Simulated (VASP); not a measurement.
# Mo (Immm) in VASP: single point with LDA+U

Aim: the single point of Mo with LDA+U.

Everything below comes from runs of VASP 6.6.1. Logs are shortened: lines on timing, memory, paths and dates and some standing lists are left out, and cuts for length are marked.

### 1 The cell of the first run

The structure is orthorhombic, space group Immm (No. 71). The conventional cell has a = 2.956 Å, b = 3.111 Å, c = 3.267 Å, α = 90.00°, β = 90.00°, γ = 90.00°. Within 3.6 Å of Mo (site symmetry mmm) lie 14 Mo at 2.70 to 3.27 Å.

### 2 Single point, LDA+U

Contents of INCAR:

```
SYSTEM = Mo
ALGO     = Normal         ! electronic algorithm
EDIFF    = 1E-6           ! SCF threshold, eV
ENCUT    = 500            ! plane-wave cutoff, eV
GGA      = CA             ! functional
GGA_COMPAT= .FALSE.      
ISIF     = 2              ! what is computed and relaxed
ISMEAR   = 0              ! smearing method
LASPH    = .TRUE.         ! aspherical terms in the spheres
LCHARG   = .FALSE.        ! write CHGCAR
LDAU     = .TRUE.         ! DFT+U
LDAUJ    = 0            
LDAUL    = 2              ! shell
LDAUPRINT= 1            
LDAUTYPE = 2            
LDAUU    = 8              ! U, eV
LMAXMIX  = 4              ! l up to which the mixer works
LREAL    = .FALSE.        ! projectors in reciprocal space
LWAVE    = .FALSE.        ! write WAVECAR
NBANDS   = 13             ! bands
NELM     = 200            ! most SCF steps
PREC     = Accurate       ! precision mode
SIGMA    = 0.15           ! smearing width, eV
```

Contents of KPOINTS:

```
k-points
0
G
  20 20 20
  0 0 0
```

Contents of POSCAR:

```
Mo
1.0
   -1.4778997072      1.6334680974      1.5556839023
    1.4778997072     -1.6334680974      1.5556839023
    1.4778997072      1.6334680974     -1.5556839023
Mo
1
Direct
    0.0000000000      0.0000000000      0.0000000000
```

Potentials or basis: VASP PAW LDA potentials, release 64 (Mo_sv).

Command:

```bash
cat potpaw_LDA.64/Mo_sv/POTCAR > POTCAR
mpirun -np 1 vasp_std > vasp.out
```

OUTCAR:

```text
SYSTEM = Mo
   EDIFF = 1E-6
   ENCUT = 500
   GGA = CA
   ISIF = 2
   ISMEAR = 0
   LASPH = .TRUE.
   LREAL = .FALSE.
   NELM = 200
   PREC = Accurate

 ion  position               nearest neighbor table
   1  0.000  0.000  0.000-

  LATTYP: Found a body centered orthorhombic cell.
 ALAT       =     2.9557994144
 B/A-ratio  =     1.0526315789
 C/A-ratio  =     1.1052631579

  Lattice vectors:

 A1 = (  -1.4778997072,  -1.6334680974,   1.5556839023)
 A2 = (   1.4778997072,  -1.6334680974,  -1.5556839023)
 A3 = (   1.4778997072,   1.6334680974,   1.5556839023)

Analysis of symmetry for initial positions (statically):
=====================================================================
 Subroutine PRICEL returns:
 Original cell was already a primitive cell.

 Routine SETGRP: Setting up the symmetry group for a
 body centered orthorhombic supercell.

 Subroutine GETGRP returns: Found  8 space group operations
 (whereof  8 operations were pure point group operations)
 out of a pool of  8 trial point group operations.

The static configuration has the point symmetry D_2h.

Analysis of symmetry for dynamics (positions and initial velocities):
=====================================================================
 Subroutine PRICEL returns:
 Original cell was already a primitive cell.

 Routine SETGRP: Setting up the symmetry group for a
 body centered orthorhombic supercell.

 Subroutine GETGRP returns: Found  8 space group operations
 (whereof  8 operations were pure point group operations)
 out of a pool of  8 trial point group operations.

The dynamic configuration has the point symmetry D_2h.

 Subroutine INISYM returns: Found  8 space group operations
 (whereof  8 operations are pure point group operations),
 and found     1 'primitive' translations

----------------------------------------------------------------------------------------

[... 140 lines left out ...]
  0.0000  0.0000  0.2283  0.0000 -0.0189
  0.0000  0.0000  0.0000  0.4832 -0.0000
  0.0000  0.0000 -0.0189 -0.0000  0.2328

spin component  2

  0.4998 -0.0000  0.0000  0.0000  0.0000
 -0.0000  0.5122  0.0000  0.0000  0.0000
  0.0000  0.0000  0.2283  0.0000 -0.0189
  0.0000  0.0000  0.0000  0.4832 -0.0000
  0.0000  0.0000 -0.0189 -0.0000  0.2328

 occupancies and eigenvectors

  o =  0.2115  v =  0.0000  0.0000  0.7473  0.0000  0.6645  0.0000  0.0000  0.0000  0.0000  0.0000      0.0000  0.0000  0.0000  0.0000  0.0000  0.0000  0.0000  0.0000  0.0000  0.0000
  o =  0.2115  v =  0.0000  0.0000  0.0000  0.0000  0.0000  0.0000  0.0000  0.7473  0.0000  0.6645      0.0000  0.0000  0.0000  0.0000  0.0000  0.0000  0.0000  0.0000  0.0000  0.0000
  o =  0.2496  v =  0.0000  0.0000 -0.6645  0.0000  0.7473  0.0000  0.0000  0.0000  0.0000  0.0000      0.0000  0.0000  0.0000  0.0000  0.0000  0.0000  0.0000  0.0000  0.0000  0.0000
  o =  0.2496  v =  0.0000  0.0000  0.0000  0.0000  0.0000  0.0000  0.0000 -0.6645  0.0000  0.7473      0.0000  0.0000  0.0000  0.0000  0.0000  0.0000  0.0000  0.0000  0.0000  0.0000
  o =  0.4832  v =  0.0000  0.0000  0.0000  1.0000 -0.0000  0.0000  0.0000  0.0000  0.0000  0.0000      0.0000  0.0000  0.0000  0.0000  0.0000  0.0000  0.0000  0.0000  0.0000  0.0000
  o =  0.4832  v =  0.0000  0.0000  0.0000  0.0000  0.0000  0.0000  0.0000  0.0000  1.0000 -0.0000      0.0000  0.0000  0.0000  0.0000  0.0000  0.0000  0.0000  0.0000  0.0000  0.0000
  o =  0.4998  v =  1.0000  0.0000  0.0000  0.0000  0.0000  0.0000  0.0000  0.0000  0.0000  0.0000      0.0000  0.0000  0.0000  0.0000  0.0000  0.0000  0.0000  0.0000  0.0000  0.0000
  o =  0.4998  v =  0.0000  0.0000  0.0000  0.0000  0.0000  1.0000  0.0000  0.0000  0.0000  0.0000      0.0000  0.0000  0.0000  0.0000  0.0000  0.0000  0.0000  0.0000  0.0000  0.0000
  o =  0.5122  v =  0.0000  0.0000  0.0000  0.0000  0.0000  0.0000  1.0000  0.0000  0.0000  0.0000      0.0000  0.0000  0.0000  0.0000  0.0000  0.0000  0.0000  0.0000  0.0000  0.0000
  o =  0.5122  v =  0.0000  1.0000  0.0000  0.0000  0.0000  0.0000  0.0000  0.0000  0.0000  0.0000      0.0000  0.0000  0.0000  0.0000  0.0000  0.0000  0.0000  0.0000  0.0000  0.0000

 number of electron      14.0000002 magnetization

 Free energy of the ion-electron system (eV)
  ---------------------------------------------------
  ext. energy  EPLUGINS =         0.00000000
  ---------------------------------------------------
  free energy    TOTEN  =        -2.83586091 eV

  energy without entropy =       -2.82951316  energy(sigma->0) =       -2.83268703

 E-fermi :  13.5156     XC(G=0): -13.8389

 val. band max:       13.5130984806   @ k =  -0.3500  -0.3500   0.3000
 cond. band min:      13.5158823340   @ k =  -0.3000   0.3500   0.3000
 fundamental gap:      0.0027838534
 Fermi energy:        13.5155618687

 k-point     1 :       0.0000    0.0000    0.0000
  band No.  band energies     occupation
      1     -47.9108      2.00000
      2     -21.2656      2.00000
      3     -21.2529      2.00000
      4     -21.2298      2.00000
      5       5.7774      2.00000
      6      11.0135      2.00000
      7      11.7835      2.00000
      8      12.4225      2.00000
      9      15.7656      0.00000
     10      17.4417      0.00000
     11      27.1600      0.00000
     12      28.0456      0.00000
     13      29.1333      0.00000
[... 354 lines left out ...]
  band No.  band energies     occupation
      1     -47.6534      2.00000
      2     -22.6344      2.00000
      3     -21.6169      2.00000
      4     -21.2446      2.00000
      5       8.1829      2.00000
      6      10.5098      2.00000
      7      12.9556      2.00000
      8      15.0958      0.00000
      9      16.8865      0.00000
     10      17.2670      0.00000
     11      25.9601      0.00000
     12      27.0465      0.00000
     13      33.7361      0.00000

 [... further k-points ...]
[... 5 lines left out ...]
  --------------------------------------------------------------------------------------
  -------------------------------------------------------------------------------------
  Total        4.0834422      0.7650152      2.1795759      0.0000000      0.0000000      0.0000000
  in kB      435.5118998     81.5912708    232.4585976      0.0000000      0.0000000      0.0000000
  external PRESSURE =     249.8539227 kB  Pullay stress =       0.0000000 kB

 VOLUME and BASIS-vectors are now :
 -----------------------------------------------------------------------------
  energy-cutoff  :      500.00
  volume of cell :       15.02
      direct lattice vectors                 reciprocal lattice vectors
    -1.477899707  1.633468097  1.555683902     0.000000000  0.306097193  0.321402053
     1.477899707 -1.633468097  1.555683902     0.338317951  0.000000000  0.321402053
     1.477899707  1.633468097 -1.555683902     0.338317951  0.306097193  0.000000000

 POSITION                                       TOTAL-FORCE (eV/Angst)
 -----------------------------------------------------------------------------------
      0.00000      0.00000      0.00000         0.000000      0.000000      0.000000
 -----------------------------------------------------------------------------------
    total drift:                                0.000000     -0.000000      0.000000

  FREE ENERGIE OF THE ION-ELECTRON SYSTEM (eV)
  ---------------------------------------------------
  free  energy   TOTEN  =        -2.8358609077 eV

  energy  without entropy=       -2.8295131570  energy(sigma->0) =       -2.83268703
```

OSZICAR:

```text
N       E                     dE             d eps       ncg     rms          rms(c)
DAV:   1     0.102654921611E+03    0.10265E+03   -0.77326E+03 30557   0.108E+03
DAV:   2    -0.213062552097E+01   -0.10479E+03   -0.10102E+03 33506   0.317E+02
DAV:   3    -0.329816848324E+01   -0.11675E+01   -0.11646E+01 34501   0.344E+01
DAV:   4    -0.330121208070E+01   -0.30436E-02   -0.30435E-02 33566   0.205E+00
DAV:   5    -0.330123264810E+01   -0.20567E-04   -0.20569E-04 34946   0.154E-01    0.153E+01
DAV:   6    -0.273120306939E+01    0.57003E+00   -0.89446E-01 31261   0.115E+01    0.389E+00
DAV:   7    -0.272778973177E+01    0.34133E-02   -0.28266E-01 33296   0.501E+00    0.130E+00
DAV:   8    -0.279628976819E+01   -0.68500E-01   -0.12033E-01 32751   0.202E+00    0.490E-01
DAV:   9    -0.282606005106E+01   -0.29770E-01   -0.51525E-02 33856   0.106E+00    0.311E-01
DAV:  10    -0.283573512452E+01   -0.96751E-02   -0.45072E-02 33191   0.947E-01    0.144E-01
DAV:  11    -0.283580217075E+01   -0.67046E-04   -0.12464E-04 32671   0.850E-02    0.572E-02
DAV:  12    -0.283584464691E+01   -0.42476E-04   -0.81402E-05 32906   0.600E-02    0.294E-02
DAV:  13    -0.283585208490E+01   -0.74380E-05   -0.99562E-06 33636   0.203E-02    0.159E-02
DAV:  14    -0.283585954701E+01   -0.74621E-05   -0.29507E-05 32321   0.337E-02    0.295E-03
DAV:  15    -0.283586087918E+01   -0.13322E-05   -0.76380E-06 32490   0.203E-02    0.277E-03
DAV:  16    -0.283586090766E+01   -0.28477E-07   -0.80162E-08 15423   0.267E-03
   1 F= -.28358609E+01 E0= -.28326870E+01  d E =-.634775E-02
```

Wall time 5.9 min (1 thread of Oxide Virtual Turin-like, shared host); peak memory 0.26 GiB.

Results:

- Free energy: -2.8359 eV
- Pressure: 25.0 GPa
- Band gap on the k mesh: zero (bands 7 and 8 overlap by 5.25 eV)

Eigenvalues of the final occupation matrices:
| site | spin | trace | eigenvalues |
| --- | --- | --- | --- |
| site 1 d | 1 | 1.96 | 0.21 0.25 0.48 0.50 0.51 |
| site 1 d | 2 | 1.96 | 0.21 0.25 0.48 0.50 0.51 |

Caveat: the stress differs along the axes, from 8 to 44 GPa; U without spin polarisation on a metal has little footing; the U is typed as a test and isn't derived for this compound.
